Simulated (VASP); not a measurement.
Input of a VASP 6.6.1 run:

The input INCAR:

```
PREC     = Accurate       # precision mode
ENCUT    = 1340           # plane-wave cutoff, eV
EDIFF    = 1E-6           # SCF threshold, eV
ISMEAR   = 0              # smearing method
SIGMA    = 0.05           # smearing width, eV
LREAL    = False          # projectors in reciprocal space
LASPH    = True           # aspherical terms in the spheres
NELM     = 120            # most SCF steps
ALGO     = Normal         # electronic algorithm
ISIF     = 2              # what is computed and relaxed
LWAVE    = False          # write WAVECAR
LCHARG   = False          # write CHGCAR
GGA      = CA             # functional
NBANDS   = 25             # bands
GGA_COMPAT= False
```

The input KPOINTS:

```
regular mesh
0
Gamma
  6 6 10
```

POSCAR

```
SiO2
1.0
    4.3147626333      0.0000000000      0.0000000000
    0.0000000000      4.3147626333      0.0000000000
    0.0000000000      0.0000000000      2.3890840700
Si O
2 4
Direct
    0.5000000000      0.5000000000      0.5000000000
    0.0000000000      0.0000000000      0.0000000000
    0.6944252994      0.6944252994      0.0000000000
    0.1944252994      0.8055747006      0.5000000000
    0.3055747006      0.3055747006      0.0000000000
    0.8055747006      0.1944252994      0.5000000000
```

Potentials or basis: VASP PAW LDA potentials, release 64 (Si, O_h).

Launch:

```bash
$ cat potpaw_LDA.64/Si/POTCAR potpaw_LDA.64/O_h/POTCAR > POTCAR
$ mpirun -np 1 vasp_std > vasp.out
```

**Question.** Estimate the band gap on the k mesh.

**Answer.** 6.43 eV.

**Question.** What does it give for the largest force?

**Answer.** 0.463 eV/Å.

**Question.** Estimate the pressure.

**Answer.** 24.6 GPa.

Stress tensor (GPa, compression positive):
```
-6.48  0.00  0.00
 0.00 -6.48  0.00
 0.00  0.00 86.90
```

Caveat: the stress differs along the axes, from -6 to 87 GPa. A k mesh can miss the band edges.

Time and hardware: the LDA single point behind this (6 atoms in its input) needed 8.8 min (wall time) on one MPI rank of AMD EPYC 7571. The host was shared with other jobs.
